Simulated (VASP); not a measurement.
# Si3C (P4/mmm) in VASP: a series of runs

The runs below take Si3C through single point, relaxation of cell and atoms, with PBE.

Program: VASP 6.6.1. These are calculated values, not measurements. Logs are shortened: lines on timing, memory, paths and dates and some standing lists are left out, and cuts for length are marked.

### Step 1. The cell of the first run

It takes space group P4/mmm (No. 123, tetragonal). Conventional cell: a = 2.751 Å, b = 2.751 Å, c = 6.151 Å, α = 90.00°, β = 90.00°, γ = 90.00°. Si (site symmetry 4/mmm) has 12 Si at 2.72 to 2.75 Å and 2 C at 3.08 Å within 3.6 Å. Within 3.0 Å of Si (site symmetry 4mm) lie 4 C at 2.27 Å and 9 Si at 2.35 to 2.75 Å. C (site symmetry 4/mmm) has 10 Si at 2.27 to 3.08 Å and 4 C at 2.75 Å within 3.1 Å.

### Step 2. Single point, PBE

INCAR

```
SYSTEM = Si3C
PREC = Accurate
ENCUT = 520
EDIFF = 1E-6
ISMEAR = 0
SIGMA = 0.1
LREAL = .False.
LASPH = .True.
NELM = 60
ALGO = Normal
ISIF = 2
LWAVE = .False.
LCHARG = .False.
GGA = PE
NBANDS = 16
```

KPOINTS

```
Automatic mesh
0
Gamma
  18 18 8
  0 0 0
```

POSCAR

```
Si3C
1.0
    2.7505193354      0.0000000000      0.0000000000
    0.0000000000      2.7505193354      0.0000000000
    0.0000000000      0.0000000000      6.1513006523
Si C
3 1
Direct
    0.0000000000      0.0000000000      0.0000000000
    0.5000000000      0.5000000000      0.3087788653
    0.5000000000      0.5000000000      0.6912211347
    0.0000000000      0.0000000000      0.5000000000
```

Potentials or basis: VASP PAW PBE potentials, release 64 (Si, C).

Run with:

```bash
cat potpaw_PBE.64/Si/POTCAR potpaw_PBE.64/C/POTCAR > POTCAR
mpirun -np 1 vasp_std > vasp.out
```

OUTCAR:

```text
SYSTEM = Si3C
   PREC = Accurate
   ENCUT = 520
   EDIFF = 1E-6
   ISMEAR = 0
   LREAL = .False.
   LASPH = .True.
   NELM = 60
   ISIF = 2
   GGA = PE

 ion  position               nearest neighbor table
   1  0.000  0.000  0.000-   2 2.72   3 2.72   2 2.72   3 2.72   2 2.72   3 2.72   2 2.72   3 2.72

   2  0.500  0.500  0.309-   4 2.27   4 2.27   4 2.27   4 2.27   3 2.35   1 2.72   1 2.72   1 2.72
                             1 2.72
   3  0.500  0.500  0.691-   4 2.27   4 2.27   4 2.27   4 2.27   2 2.35   1 2.72   1 2.72   1 2.72
                             1 2.72
   4  0.000  0.000  0.500-   2 2.27   3 2.27   2 2.27   3 2.27   2 2.27   3 2.27   2 2.27   3 2.27

  LATTYP: Found a simple tetragonal cell.
 ALAT       =     2.7505193354
 C/A-ratio  =     2.2364142557

  Lattice vectors:

 A1 = (   2.7505193354,   0.0000000000,   0.0000000000)
 A2 = (   0.0000000000,   2.7505193354,   0.0000000000)
 A3 = (   0.0000000000,   0.0000000000,   6.1513006523)

Analysis of symmetry for initial positions (statically):
=====================================================================
 Subroutine PRICEL returns:
 Original cell was already a primitive cell.

 Routine SETGRP: Setting up the symmetry group for a
 simple tetragonal supercell.

 Subroutine GETGRP returns: Found 16 space group operations
 (whereof 16 operations were pure point group operations)
 out of a pool of 16 trial point group operations.

The static configuration has the point symmetry D_4h.

Analysis of symmetry for dynamics (positions and initial velocities):
=====================================================================
 Subroutine PRICEL returns:
 Original cell was already a primitive cell.

 Routine SETGRP: Setting up the symmetry group for a
 simple tetragonal supercell.

 Subroutine GETGRP returns: Found 16 space group operations
 (whereof 16 operations were pure point group operations)
 out of a pool of 16 trial point group operations.

The dynamic configuration has the point symmetry D_4h.

 Subroutine INISYM returns: Found 16 space group operations
 (whereof 16 operations are pure point group operations),
 and found     1 'primitive' translations

----------------------------------------------------------------------------------------

                                     Primitive cell

  volume of cell :      46.5368

  direct lattice vectors                    reciprocal lattice vectors
     2.750519335  0.000000000  0.000000000     0.363567704  0.000000000  0.000000000
     0.000000000  2.750519335  0.000000000     0.000000000  0.363567704  0.000000000
     0.000000000  0.000000000  6.151300652     0.000000000  0.000000000  0.162567245

  length of vectors
     2.750519335  2.750519335  6.151300652     0.363567704  0.363567704  0.162567245

  position of ions in fractional coordinates (direct lattice)
     0.000000000  0.000000000  0.000000000
     0.500000000  0.500000000  0.308778865
     0.500000000  0.500000000  0.691221135
     0.000000000  0.000000000  0.500000000

  ion indices of the primitive-cell ions
   primitive index   ion index
                 1           1
                 2           2
                 3           3
                 4           4

----------------------------------------------------------------------------------------

 KPOINTS: Automatic mesh

Automatic generation of k-mesh.
 Grid dimensions read from file:
 generate k-points for:   18   18    8

 Generating k-lattice:

  Cartesian coordinates                     Fractional coordinates (reciprocal lattice)
     0.020198206  0.000000000  0.000000000     0.055555556  0.000000000  0.000000000
     0.000000000  0.020198206  0.000000000     0.000000000  0.055555556  0.000000000
     0.000000000  0.000000000  0.020320906     0.000000000  0.000000000  0.125000000

  Length of vectors
     0.020198206  0.020198206  0.020320906

  Shift w.r.t. Gamma in fractional coordinates (k-lattice)
     0.000000000  0.000000000  0.000000000

 Subroutine IBZKPT returns following result:
 ===========================================

 Found    275 irreducible k-points:

 Following reciprocal coordinates:
            Coordinates               Weight
  0.000000  0.000000  0.000000      1.000000
  0.055556  0.000000  0.000000      4.000000
  0.111111  0.000000  0.000000      4.000000
  0.166667  0.000000  0.000000      4.000000
  0.222222  0.000000  0.000000      4.000000
  0.277778  0.000000  0.000000      4.000000
[... 16 lines left out ...]
  0.277778  0.111111  0.000000      8.000000
  0.333333  0.111111  0.000000      8.000000
 [... further k-points ...]
   k-points           NKPTS =    275   k-points in BZ     NKDIM =    275   number of bands    NBANDS=     16
   number of dos      NEDOS =    301   number of ions     NIONS =      4
   total plane-waves  NPLWV =  19200
   dimension x,y,z NGX =    20 NGY =   20 NGZ =   48
   dimension x,y,z NGXF=    40 NGYF=   40 NGZF=   96
   ions per type =               3   1
   NGX,Y,Z   is equivalent  to a cutoff of  12.09, 12.09, 12.97 a.u.
   NGXF,Y,Z  is equivalent  to a cutoff of  24.18, 24.18, 25.95 a.u.
 SYSTEM =  Si3C
   PREC   = accura    normal or accurate (medium, high low for compatibility)
   ISTART =      0    job   : 0-new  1-cont  2-samecut
   ICHARG =      2    charge: 1-file 2-atom 10-const
   ISPIN  =      1    spin polarized calculation?
   LNONCOLLINEAR =      F non collinear calculations
   LSORBIT =      F    spin-orbit coupling
   LASPH  =      T    aspherical Exc in radial PAW
   ENCUT  =  520.0 eV  38.22 Ry    6.18 a.u.   5.11  5.11 11.44*2*pi/ulx,y,z
   NELM   =     60;   NELMIN=  2; NELMDL= -5     # of ELM steps
   EDIFF  = 0.1E-05   stopping-criterion for ELM
   LREAL  =      F    real-space projection
   EDIFFG = 0.1E-04   stopping-criterion for IOM
   NSW    =      0    number of steps for IOM
   IBRION =     -1    ionic relax: 0-MD 1-quasi-New 2-CG
   NFREE  =      0    steps in history (QN), initial steepest desc. (CG)
   ISIF   =      2    stress and relaxation
   ISYM   =      2    0-nonsym 1-usesym 2-fastsym
   POTIM  = 0.5000    time-step for ionic-motion
   TEBEG  =    0.0;   TEEND  =   0.0 temperature during run
   PSTRESS=    0.0 pullay stress
   NELECT =      16.0000    total number of electrons
   NUPDOWN=      -1.0000    fix difference up-down
   EMIN   =  10.00;   EMAX   =-10.00  energy-range for DOS
   EFERMI =   0.00;   METHOD = LEGACY
   ISMEAR =     0;   SIGMA  =   0.10  broadening in eV -4-tet -1-fermi 0-gaus
   EFERMI_NEDOS =   21; number of points for ismear=-14 and -15
   IALGO  =     38    algorithm
   IMIX   =      4    mixing-type and parameters
     AMIX     =   0.40;   BMIX     =  1.00
     AMIX_MAG =   1.60;   BMIX_MAG =  1.00
  volume/ion in A,a.u.               =      11.63        78.51
  Fermi-wavevector in a.u.,A,eV,Ry     =   1.146875  2.167279 17.896042  1.315322
  Thomas-Fermi vector in A             =   2.283557
   LORBIT       =      0    0 simple, 1 ext, 2 COOP (PROOUT), +10 PAW based schemes
   GGA     = PE    functional components
   LHFCALC =     F    Hartree Fock is set to
   AEXX    =    0.0000 exact exchange contribution
   IVDW    =     0    specifies the selected vdW correction
   LEPSILON=     F    determine dielectric tensor
   LRPA    =     F    only Hartree local field effects (RPA)
 non-spin polarized calculation
 Gauss-broadening in eV      SIGMA  =   0.10
  energy-cutoff  :      520.00
  volume of cell :       46.54
 maximum number of plane-waves:      1276
   NGX = 11   NGY = 11   NGZ = 23

 number of electron      15.9999999 magnetization

 Free energy of the ion-electron system (eV)
  ---------------------------------------------------
  ext. energy  EPLUGINS =         0.00000000
  ---------------------------------------------------
  free energy    TOTEN  =       -21.04074319 eV

  energy without entropy =      -21.03477698  energy(sigma->0) =      -21.03776009

 E-fermi :  10.8176     XC(G=0): -11.7305

 val. band max:       10.8002645681   @ k =   0.3889   0.2222   0.5000
 cond. band min:      10.8307474973   @ k =   0.2778   0.2222   0.0000
 fundamental gap:      0.0304829292
 Fermi energy:        10.8176296803

 k-point     1 :       0.0000    0.0000    0.0000
  band No.  band energies     occupation
      1      -5.7183      2.00000
      2      -1.3763      2.00000
      3      -0.7575      2.00000
      4       8.3841      2.00000
      5       9.4406      2.00000
      6       9.4406      2.00000
[... 8 lines left out ...]
     15      18.3313      0.00000
     16      18.5847      0.00000

 k-point     2 :       0.0556    0.0000    0.0000
  band No.  band energies     occupation
      1      -5.6629      2.00000
      2      -1.3198      2.00000
      3      -0.6994      2.00000
      4       8.4271      2.00000
      5       8.7945      2.00000
      6       9.4825      2.00000
[... 8 lines left out ...]
     15      18.7819      0.00000
     16      19.2834      0.00000

 k-point     3 :       0.1111    0.0000    0.0000
  band No.  band energies     occupation
      1      -5.4968      2.00000
      2      -1.1504      2.00000
      3      -0.5253      2.00000
      4       7.5530      2.00000
      5       8.5510      2.00000
      6       9.6068      2.00000
[... 8 lines left out ...]
     15      18.9284      0.00000
     16      20.5551      0.00000

 k-point     4 :       0.1667    0.0000    0.0000
  band No.  band energies     occupation
      1      -5.2207      2.00000
      2      -0.8687      2.00000
      3      -0.2355      2.00000
      4       6.1700      2.00000
      5       8.7307      2.00000
      6       9.8090      2.00000
[... 8 lines left out ...]
     15      18.9423      0.00000
     16      20.2320      0.00000
[... 324 lines left out ...]
 k-point    22 :       0.2222    0.1111    0.0000
  band No.  band energies     occupation
      1      -4.6159      2.00000
      2      -0.2513      2.00000
      3       0.3998      2.00000
      4       4.9761      2.00000
      5       8.3152      2.00000
      6       9.0273      2.00000
[... 8 lines left out ...]
     15      19.6377      0.00000
     16      20.6188      0.00000

 k-point    23 :       0.2778    0.1111    0.0000
  band No.  band energies     occupation
      1      -4.1247      2.00000
      2       0.2483      2.00000
      3       0.9169      2.00000
      4       3.6439      2.00000
      5       8.1694      2.00000
      6       8.6205      2.00000
[... 8 lines left out ...]
     15      19.2907      0.00000
     16      20.7001      0.00000

 k-point    24 :       0.3333    0.1111    0.0000
  band No.  band energies     occupation
      1      -3.5302      2.00000
      2       0.8405      2.00000
      3       1.5450      2.00000
      4       2.3962      2.00000
      5       6.8987      2.00000
      6       7.5401      2.00000
[... 8 lines left out ...]
     15      18.9088      0.00000
     16      20.2314      0.00000

 [... further k-points ...]

------------------------ aborting loop because EDIFF is reached ----------------------------------------

  FORCE on cell =-STRESS in cart. coord.  units (eV):
  Direction    XX          YY          ZZ          XY          YZ          ZX
  --------------------------------------------------------------------------------------
  -------------------------------------------------------------------------------------
  Total        0.0121434      0.0121434     -0.0162300      0.0000000      0.0000000     -0.0000000
  in kB        0.4180743      0.4180743     -0.5587703      0.0000000      0.0000000     -0.0000000
  external PRESSURE =       0.0924594 kB  Pullay stress =       0.0000000 kB

 VOLUME and BASIS-vectors are now :
 -----------------------------------------------------------------------------
  energy-cutoff  :      520.00
  volume of cell :       46.54
      direct lattice vectors                 reciprocal lattice vectors
     2.750519335  0.000000000  0.000000000     0.363567704  0.000000000  0.000000000
     0.000000000  2.750519335  0.000000000     0.000000000  0.363567704  0.000000000
     0.000000000  0.000000000  6.151300652     0.000000000  0.000000000  0.162567245

 POSITION                                       TOTAL-FORCE (eV/Angst)
 -----------------------------------------------------------------------------------
      0.00000      0.00000      0.00000        -0.000000      0.000000      0.000000
      1.37526      1.37526      1.89939        -0.000000      0.000000      0.002470
      1.37526      1.37526      4.25191         0.000000      0.000000     -0.002470
      0.00000      0.00000      3.07565        -0.000000      0.000000      0.000000
 -----------------------------------------------------------------------------------
    total drift:                                0.000000      0.000000     -0.000000

  FREE ENERGIE OF THE ION-ELECTRON SYSTEM (eV)
  ---------------------------------------------------
  free  energy   TOTEN  =       -21.0407431949 eV

  energy  without entropy=      -21.0347769815  energy(sigma->0) =      -21.03776009
```

Wall time 57 s (1 thread of Intel Xeon 6975P-C (Granite Rapids), shared host); peak memory 0.27 GiB.

Results:

```yaml
Free_energy: -21.0407 eV
Pressure: 0.0 GPa
Band_gap_on_the_k_mesh: zero (bands 8 and 9 overlap by 6.06 eV)
```

Forces in eV/Å, atoms in the order of the input:
```
Si   0.000  0.000  0.000
Si   0.000  0.000  0.002
Si   0.000  0.000 -0.002
C    0.000  0.000  0.000
```

Levels at points of the mesh, in eV from the Fermi level:
```csv
k point,band 4,band 5,band 6,band 7,band 8,band 9,band 10,band 11,band 12,band 13
"(0.00, 0.00, 0.00)",-2.43,-1.38,-1.38,-0.64,1.61,4.04,4.37,4.37,5.83,5.83
"(0.50, 0.00, 0.00)",-7.26,-7.24,-6.59,0.62,0.72,3.39,3.57,3.92,5.78,5.99
"(0.50, 0.50, 0.00)",-6.30,-3.37,-3.37,-3.34,-3.34,-2.31,-2.31,-2.01,-1.64,3.52
"(0.00, 0.00, 0.50)",-7.38,-1.34,-1.34,1.36,3.48,3.58,3.58,4.97,5.01,7.27
"(0.50, 0.00, 0.50)",-8.89,-3.88,-3.25,-3.20,-1.55,0.63,5.80,6.28,6.65,6.74
"(0.50, 0.50, 0.50)",-6.07,-4.78,-4.76,-4.76,-3.71,-0.57,1.12,1.24,1.25,1.25
```

### Step 3. Relaxation of cell and atoms, PBE

INCAR

```
PREC = Accurate ; ENCUT = 600
EDIFF = 1E-6 ; ISMEAR = 0
SIGMA = 0.1 ; LREAL = F
LASPH = T ; NELM = 100
ALGO = Normal ; ISIF = 3
LWAVE = F ; LCHARG = F
GGA = PE ; IBRION = 2
NSW = 100 ; EDIFFG = -0.01
```

KPOINTS

```
Automatic mesh
0
Gamma
  16 16 8
```

POSCAR is that of step 2.

Potentials or basis: VASP PAW PBE potentials, release 64 (Si, C).

Run with:

```bash
cat potpaw_PBE.64/Si/POTCAR potpaw_PBE.64/C/POTCAR > POTCAR
mpirun -np 1 vasp_std > vasp.out
```

OUTCAR:

```text
PREC = Accurate
   ENCUT = 600
   EDIFF = 1E-6
   ISMEAR = 0
   LREAL = F
   LASPH = T
   NELM = 100
   ISIF = 3
   GGA = PE
   IBRION = 2
   NSW = 100
   EDIFFG = -0.01

 ion  position               nearest neighbor table
   1  0.000  0.000  0.000-   2 2.72   3 2.72   2 2.72   3 2.72   2 2.72   3 2.72   2 2.72   3 2.72

   2  0.500  0.500  0.309-   4 2.27   4 2.27   4 2.27   4 2.27   3 2.35   1 2.72   1 2.72   1 2.72
                             1 2.72
   3  0.500  0.500  0.691-   4 2.27   4 2.27   4 2.27   4 2.27   2 2.35   1 2.72   1 2.72   1 2.72
                             1 2.72
   4  0.000  0.000  0.500-   2 2.27   3 2.27   2 2.27   3 2.27   2 2.27   3 2.27   2 2.27   3 2.27

  LATTYP: Found a simple tetragonal cell.
 ALAT       =     2.7505193354
 C/A-ratio  =     2.2364142557

  Lattice vectors:

 A1 = (   2.7505193354,   0.0000000000,   0.0000000000)
 A2 = (   0.0000000000,   2.7505193354,   0.0000000000)
 A3 = (   0.0000000000,   0.0000000000,   6.1513006523)

Analysis of symmetry for initial positions (statically):
=====================================================================
 Subroutine PRICEL returns:
 Original cell was already a primitive cell.

 Routine SETGRP: Setting up the symmetry group for a
 simple tetragonal supercell.

 Subroutine GETGRP returns: Found 16 space group operations
 (whereof 16 operations were pure point group operations)
[... 285 lines left out ...]

 Free energy of the ion-electron system (eV)
  ---------------------------------------------------
  ext. energy  EPLUGINS =         0.00000000
  ---------------------------------------------------
  free energy    TOTEN  =       -21.04569141 eV

  energy without entropy =      -21.03838372  energy(sigma->0) =      -21.04203757

 E-fermi :  10.8608     XC(G=0): -11.7382

 val. band max:       10.8550936246   @ k =   0.5000   0.0625   0.1250
 cond. band min:      10.8678888609   @ k =   0.3750   0.0625   0.5000
 fundamental gap:      0.0127952363
 Fermi energy:        10.8608025883

 k-point     1 :       0.0000    0.0000    0.0000
  band No.  band energies     occupation
      1      -5.7080      2.00000
      2      -1.3827      2.00000
      3      -0.7760      2.00000
      4       8.3349      2.00000
      5       9.4954      2.00000
      6       9.4954      2.00000
      7      10.1482      2.00000
      8      12.5290      0.00000
      9      14.9064      0.00000
     10      15.2415      0.00000
     11      15.2415      0.00000
     12      16.6891      0.00000
[... 331 lines left out ...]
 k-point    24 :       0.5000    0.1250    0.0000
  band No.  band energies     occupation
      1      -1.4814      2.00000
      2      -0.4358      2.00000
      3       3.1530      2.00000
      4       3.8365      2.00000
      5       3.8630      2.00000
      6       4.5207      2.00000
      7       9.9992      2.00000
      8      11.6886      0.00000
      9      13.0867      0.00000
     10      14.5657      0.00000
     11      14.7434      0.00000
     12      14.8855      0.00000

 [... further k-points ...]

------------------------ aborting loop because EDIFF is reached ----------------------------------------

  FORCE on cell =-STRESS in cart. coord.  units (eV):
  Direction    XX          YY          ZZ          XY          YZ          ZX
  --------------------------------------------------------------------------------------
  -------------------------------------------------------------------------------------
  Total        0.0083360      0.0083360      0.0030209      0.0000000     -0.0000000      0.0000000
  in kB        0.2874272      0.2874272      0.1041611      0.0000000     -0.0000000      0.0000000
  external PRESSURE =       0.2263385 kB  Pullay stress =       0.0000000 kB
[... 19 lines left out ...]
  FREE ENERGIE OF THE ION-ELECTRON SYSTEM (eV)
  ---------------------------------------------------
  free  energy   TOTEN  =       -21.0456914124 eV

  energy  without entropy=      -21.0383837233  energy(sigma->0) =      -21.04203757

 reached required accuracy - stopping structural energy minimisation
```

CONTCAR:

```text
Si3C
   1.00000000000000
     2.7457170985812915    0.0000000000000000   -0.0000000000000000
     0.0000000000000000    2.7457170985812915    0.0000000000000000
     0.0000000000000000    0.0000000000000000    6.1635139575525493
  Si              C
     3     1
Direct
     0.0000000000000000    0.0000000000000000    0.0000000000000000
     0.5000000000000000    0.5000000000000000    0.3079521782389347
     0.5000000000000000    0.5000000000000000    0.6920478217610653
     0.0000000000000000    0.0000000000000000    0.5000000000000000

  0.00000000E+00  0.00000000E+00  0.00000000E+00
  0.00000000E+00  0.00000000E+00  0.00000000E+00
  0.00000000E+00  0.00000000E+00  0.00000000E+00
  0.00000000E+00  0.00000000E+00  0.00000000E+00
```

It took 91 s on 1 thread of Intel Xeon 6975P-C (Granite Rapids), shared host; peak memory 0.28 GiB.

What came out:

* Free energy: -21.0457 eV
* Relaxed volume: 11.62 Å³/atom
* Relaxed cell: a = 2.746 Å, b = 2.746 Å, c = 6.164 Å, α = 90.00°, β = 90.00°, γ = 90.00°
* Space group after relaxing (to 0.1 Å): P4/mmm (No. 123)
* Energy gained by relaxing: 0.3 meV/atom
* Ionic steps: 4
* Pressure after relaxing: 0.0 GPa

The path:
```csv
step,energy change (eV),largest force (eV/Å),pressure (GPa),volume (Å³)
1,0.0000,0.1216,0.02,46.54
2,-0.0010,0.0258,-0.21,46.55
3,-0.0010,0.0014,-0.17,46.55
4,-0.0010,0.0011,0.02,46.47
```

Final structure:
```
CELL_PARAMETERS angstrom
2.74572 0.00000 0.00000
0.00000 2.74572 0.00000
0.00000 0.00000 6.16351
ATOMIC_POSITIONS crystal
Si 0.00000 0.00000 0.00000
Si 0.50000 0.50000 0.30795
Si 0.50000 0.50000 0.69205
C 0.00000 0.00000 0.50000
```

Caveat: the highest band is partly filled, so the run has too few bands.

[end of part 1 of 2]

The gap in the log of VASP goes by the Fermi energy; the results here count the filled bands.